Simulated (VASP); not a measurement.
# TiAl (P4/mmm) in VASP: further runs

The runs below take TiAl through single point, relaxation of cell and atoms, with PBEsol.

Program: VASP 6.6.1. These are calculated values, not measurements. Logs are shortened: lines on timing, memory, paths and dates and some standing lists are left out, and cuts for length are marked.

### Step 1. The cell of the first run

Symmetry: P4/mmm, No. 123, tetragonal system. Conventional cell: a = 2.810 Å, b = 2.810 Å, c = 4.064 Å, α = 90.00°, β = 90.00°, γ = 90.00°. Ti (site symmetry 4/mmm) has 4 Ti at 2.81 Å and 8 Al at 2.84 Å within 3.7 Å. Within 3.7 Å of Al (site symmetry 4/mmm) lie 4 Al at 2.81 Å and 8 Ti at 2.84 Å.

### Step 2. Single point, PBEsol

Input file INCAR:

```
  ALGO = Normal
  EDIFF = 1E-7
  ENCUT = 520
  GGA = PS
  ISIF = 2
  ISMEAR = 0
  LASPH = T
  LCHARG = F
  LREAL = F
  LWAVE = F
  NBANDS = 14
  NELM = 80
  PREC = Accurate
  SIGMA = 0.1
```

Input file KPOINTS:

```
k-points
0
Gamma
  14 14 10
```

Input file POSCAR:

```
TiAl
1.0
    2.8101810449      0.0000000000      0.0000000000
    0.0000000000      2.8101810449      0.0000000000
    0.0000000000      0.0000000000      4.0642896534
Ti Al
1 1
Direct
    0.5000000000      0.5000000000      0.5000000000
    0.0000000000      0.0000000000      0.0000000000
```

Potentials or basis: VASP PAW PBE potentials, release 64 (Ti_sv, Al).

Run with:

```bash
$ cat potpaw_PBE.64/Ti_sv/POTCAR potpaw_PBE.64/Al/POTCAR > POTCAR
$ mpirun -np 1 vasp_std > vasp.out
```

OUTCAR:

```text
EDIFF = 1E-7
   ENCUT = 520
   GGA = PS
   ISIF = 2
   ISMEAR = 0
   LASPH = T
   LREAL = F
   NELM = 80
   PREC = Accurate

 ion  position               nearest neighbor table
   1  0.500  0.500  0.500-   2 2.84   2 2.84   2 2.84   2 2.84   2 2.84   2 2.84   2 2.84   2 2.84

   2  0.000  0.000  0.000-   1 2.84   1 2.84   1 2.84   1 2.84   1 2.84   1 2.84   1 2.84   1 2.84

  LATTYP: Found a simple tetragonal cell.
 ALAT       =     2.8101810449
 C/A-ratio  =     1.4462732431

  Lattice vectors:

 A1 = (   2.8101810449,   0.0000000000,   0.0000000000)
 A2 = (   0.0000000000,   2.8101810449,   0.0000000000)
 A3 = (   0.0000000000,   0.0000000000,   4.0642896534)

Analysis of symmetry for initial positions (statically):
=====================================================================
 Subroutine PRICEL returns:
 Original cell was already a primitive cell.

 Routine SETGRP: Setting up the symmetry group for a
 simple tetragonal supercell.

 Subroutine GETGRP returns: Found 16 space group operations
 (whereof 16 operations were pure point group operations)
 out of a pool of 16 trial point group operations.

The static configuration has the point symmetry D_4h.

Analysis of symmetry for dynamics (positions and initial velocities):
=====================================================================
 Subroutine PRICEL returns:
 Original cell was already a primitive cell.

 Routine SETGRP: Setting up the symmetry group for a
 simple tetragonal supercell.

 Subroutine GETGRP returns: Found 16 space group operations
 (whereof 16 operations were pure point group operations)
 out of a pool of 16 trial point group operations.

The dynamic configuration has the point symmetry D_4h.

 Subroutine INISYM returns: Found 16 space group operations
 (whereof 16 operations are pure point group operations),
 and found     1 'primitive' translations

----------------------------------------------------------------------------------------

                                     Primitive cell

  volume of cell :      32.0962

  direct lattice vectors                    reciprocal lattice vectors
     2.810181045  0.000000000  0.000000000     0.355848959  0.000000000  0.000000000
     0.000000000  2.810181045  0.000000000     0.000000000  0.355848959  0.000000000
     0.000000000  0.000000000  4.064289653     0.000000000  0.000000000  0.246045456

  length of vectors
     2.810181045  2.810181045  4.064289653     0.355848959  0.355848959  0.246045456

  position of ions in fractional coordinates (direct lattice)
     0.500000000  0.500000000  0.500000000
     0.000000000  0.000000000  0.000000000

  ion indices of the primitive-cell ions
   primitive index   ion index
                 1           1
                 2           2

----------------------------------------------------------------------------------------

 KPOINTS: k-points

Automatic generation of k-mesh.
 Grid dimensions read from file:
 generate k-points for:   14   14   10

 Generating k-lattice:

  Cartesian coordinates                     Fractional coordinates (reciprocal lattice)
     0.025417783  0.000000000  0.000000000     0.071428571  0.000000000  0.000000000
     0.000000000  0.025417783  0.000000000     0.000000000  0.071428571  0.000000000
     0.000000000  0.000000000  0.024604546     0.000000000  0.000000000  0.100000000

  Length of vectors
     0.025417783  0.025417783  0.024604546

  Shift w.r.t. Gamma in fractional coordinates (k-lattice)
     0.000000000  0.000000000  0.000000000

 Subroutine IBZKPT returns following result:
 ===========================================

 Found    216 irreducible k-points:

 Following reciprocal coordinates:
            Coordinates               Weight
  0.000000  0.000000  0.000000      1.000000
  0.071429  0.000000  0.000000      4.000000
  0.142857  0.000000  0.000000      4.000000
  0.214286  0.000000  0.000000      4.000000
  0.285714  0.000000  0.000000      4.000000
  0.357143  0.000000  0.000000      4.000000
[... 16 lines left out ...]
  0.285714  0.214286  0.000000      8.000000
  0.357143  0.214286  0.000000      8.000000
 [... further k-points ...]
   k-points           NKPTS =    216   k-points in BZ     NKDIM =    216   number of bands    NBANDS=     14
   number of dos      NEDOS =    301   number of ions     NIONS =      2
   total plane-waves  NPLWV =  17280
   dimension x,y,z NGX =    24 NGY =   24 NGZ =   30
   dimension x,y,z NGXF=    48 NGYF=   48 NGZF=   60
   ions per type =               1   1
   NGX,Y,Z   is equivalent  to a cutoff of  14.20, 14.20, 12.27 a.u.
   NGXF,Y,Z  is equivalent  to a cutoff of  28.40, 28.40, 24.54 a.u.
 SYSTEM =  unknown system
   PREC   = accura    normal or accurate (medium, high low for compatibility)
   ISTART =      0    job   : 0-new  1-cont  2-samecut
   ICHARG =      2    charge: 1-file 2-atom 10-const
   ISPIN  =      1    spin polarized calculation?
   LNONCOLLINEAR =      F non collinear calculations
   LSORBIT =      F    spin-orbit coupling
   LASPH  =      T    aspherical Exc in radial PAW
   ENCUT  =  520.0 eV  38.22 Ry    6.18 a.u.   5.23  5.23  7.56*2*pi/ulx,y,z
   NELM   =     80;   NELMIN=  2; NELMDL= -5     # of ELM steps
   EDIFF  = 0.1E-06   stopping-criterion for ELM
   LREAL  =      F    real-space projection
   EDIFFG = 0.1E-05   stopping-criterion for IOM
   NSW    =      0    number of steps for IOM
   IBRION =     -1    ionic relax: 0-MD 1-quasi-New 2-CG
   NFREE  =      0    steps in history (QN), initial steepest desc. (CG)
   ISIF   =      2    stress and relaxation
   ISYM   =      2    0-nonsym 1-usesym 2-fastsym
   POTIM  = 0.5000    time-step for ionic-motion
   TEBEG  =    0.0;   TEEND  =   0.0 temperature during run
   PSTRESS=    0.0 pullay stress
   NELECT =      15.0000    total number of electrons
   NUPDOWN=      -1.0000    fix difference up-down
   EMIN   =  10.00;   EMAX   =-10.00  energy-range for DOS
   EFERMI =   0.00;   METHOD = LEGACY
   ISMEAR =     0;   SIGMA  =   0.10  broadening in eV -4-tet -1-fermi 0-gaus
   EFERMI_NEDOS =   21; number of points for ismear=-14 and -15
   IALGO  =     38    algorithm
   IMIX   =      4    mixing-type and parameters
     AMIX     =   0.40;   BMIX     =  1.00
     AMIX_MAG =   1.60;   BMIX_MAG =  1.00
  volume/ion in A,a.u.               =      16.05       108.30
  Fermi-wavevector in a.u.,A,eV,Ry     =   1.270440  2.400784 21.960046  1.614018
  Thomas-Fermi vector in A             =   2.403427
   LORBIT       =      0    0 simple, 1 ext, 2 COOP (PROOUT), +10 PAW based schemes
   GGA     = PS    functional components
   LHFCALC =     F    Hartree Fock is set to
   AEXX    =    0.0000 exact exchange contribution
   IVDW    =     0    specifies the selected vdW correction
   LEPSILON=     F    determine dielectric tensor
   LRPA    =     F    only Hartree local field effects (RPA)
 non-spin polarized calculation
 Gauss-broadening in eV      SIGMA  =   0.10
  energy-cutoff  :      520.00
  volume of cell :       32.10
 maximum number of plane-waves:       892
 NGX is ok and might be reduce to    24

 number of electron      14.9999999 magnetization

 Free energy of the ion-electron system (eV)
  ---------------------------------------------------
  ext. energy  EPLUGINS =         0.00000000
  ---------------------------------------------------
  free energy    TOTEN  =       -13.24999777 eV

  energy without entropy =      -13.24147178  energy(sigma->0) =      -13.24573478

 E-fermi :   8.3449     XC(G=0): -11.1864

 val. band max:        8.3271787837   @ k =   0.4286   0.1429   0.3000
 cond. band min:       8.3542787948   @ k =   0.2143   0.1429   0.5000
 fundamental gap:      0.0271000111
 Fermi energy:         8.3448943795

 k-point     1 :       0.0000    0.0000    0.0000
  band No.  band energies     occupation
      1     -48.0318      2.00000
      2     -24.5298      2.00000
      3     -24.0737      2.00000
      4     -24.0737      2.00000
      5      -0.7369      2.00000
      6       6.4284      2.00000
      7       7.4897      2.00000
      8       7.9684      2.00000
      9      10.5297      0.00000
     10      10.5297      0.00000
     11      11.6755      0.00000
     12      14.5517      0.00000
     13      16.8206      0.00000
     14      16.8206      0.00000

 k-point     2 :       0.0714    0.0000    0.0000
  band No.  band energies     occupation
      1     -48.0287      2.00000
      2     -24.5267      2.00000
      3     -24.0994      2.00000
      4     -24.0715      2.00000
      5      -0.6353      2.00000
      6       6.5126      2.00000
      7       7.5297      2.00000
      8       7.8786      2.00000
      9      10.5470      0.00000
     10      10.6399      0.00000
     11      11.5740      0.00000
     12      14.5412      0.00000
     13      15.4431      0.00000
     14      16.9522      0.00000

 k-point     3 :       0.1429    0.0000    0.0000
  band No.  band energies     occupation
      1     -48.0201      2.00000
      2     -24.5182      2.00000
      3     -24.1708      2.00000
      4     -24.0654      2.00000
      5      -0.3332      2.00000
      6       6.7426      2.00000
      7       7.6155      2.00000
      8       7.6485      2.00000
      9      10.5958      0.00000
     10      10.9421      0.00000
     11      11.3082      0.00000
     12      13.7505      0.00000
     13      14.5847      0.00000
     14      17.3206      0.00000
[... 324 lines left out ...]
 k-point    23 :       0.2857    0.2143    0.0000
  band No.  band energies     occupation
      1     -47.9700      2.00000
      2     -24.4695      2.00000
      3     -24.3614      2.00000
      4     -24.2385      2.00000
      5       1.6670      2.00000
      6       7.2864      2.00000
      7       7.3502      2.00000
      8       8.1459      1.99510
      9       9.3208      0.00000
     10       9.9732      0.00000
     11      11.9564      0.00000
     12      13.6091      0.00000
     13      14.3033      0.00000
     14      15.2443      0.00000

 k-point    24 :       0.3571    0.2143    0.0000
  band No.  band energies     occupation
      1     -47.9576      2.00000
      2     -24.4586      2.00000
      3     -24.4574      2.00000
      4     -24.2275      2.00000
      5       2.4679      2.00000
      6       6.5937      2.00000
      7       7.2346      2.00000
      8       8.3223      1.25021
      9       9.3052      0.00000
     10       9.6871      0.00000
     11      12.0042      0.00000
     12      14.2593      0.00000
     13      14.8783      0.00000
     14      15.3944      0.00000

 [... further k-points ...]

------------------------ aborting loop because EDIFF is reached ----------------------------------------

  FORCE on cell =-STRESS in cart. coord.  units (eV):
  Direction    XX          YY          ZZ          XY          YZ          ZX
  --------------------------------------------------------------------------------------
  -------------------------------------------------------------------------------------
  Total       -0.3924089     -0.3924089     -0.3846906      0.0000000      0.0000000      0.0000000
  in kB      -19.5882765    -19.5882765    -19.2029908      0.0000000      0.0000000      0.0000000
  external PRESSURE =     -19.4598479 kB  Pullay stress =       0.0000000 kB

 VOLUME and BASIS-vectors are now :
 -----------------------------------------------------------------------------
  energy-cutoff  :      520.00
  volume of cell :       32.10
      direct lattice vectors                 reciprocal lattice vectors
     2.810181045  0.000000000  0.000000000     0.355848959  0.000000000  0.000000000
     0.000000000  2.810181045  0.000000000     0.000000000  0.355848959  0.000000000
     0.000000000  0.000000000  4.064289653     0.000000000  0.000000000  0.246045456

 POSITION                                       TOTAL-FORCE (eV/Angst)
 -----------------------------------------------------------------------------------
      1.40509      1.40509      2.03214         0.000000      0.000000      0.000000
      0.00000      0.00000      0.00000         0.000000      0.000000      0.000000
 -----------------------------------------------------------------------------------
    total drift:                                0.000000      0.000000     -0.000000

  FREE ENERGIE OF THE ION-ELECTRON SYSTEM (eV)
  ---------------------------------------------------
  free  energy   TOTEN  =       -13.2499977700 eV

  energy  without entropy=      -13.2414717841  energy(sigma->0) =      -13.24573478
```

Run time: 39 s. Hardware: 1 thread of AMD EPYC 9R45 (Zen 5), shared host; peak memory 0.19 GiB.

What came out:

```
Free energy            : -13.2500 eV
Pressure               : -1.9 GPa
Band gap on the k mesh : zero (an odd number of electrons rules out a gap without spin polarisation)
```

Caveat: the PAW data sets were made with another functional, which shifts forces and pressure a little.

(Continued in part 2 of 3.)

The gap in the log of VASP goes by the Fermi energy; the results here count the filled bands.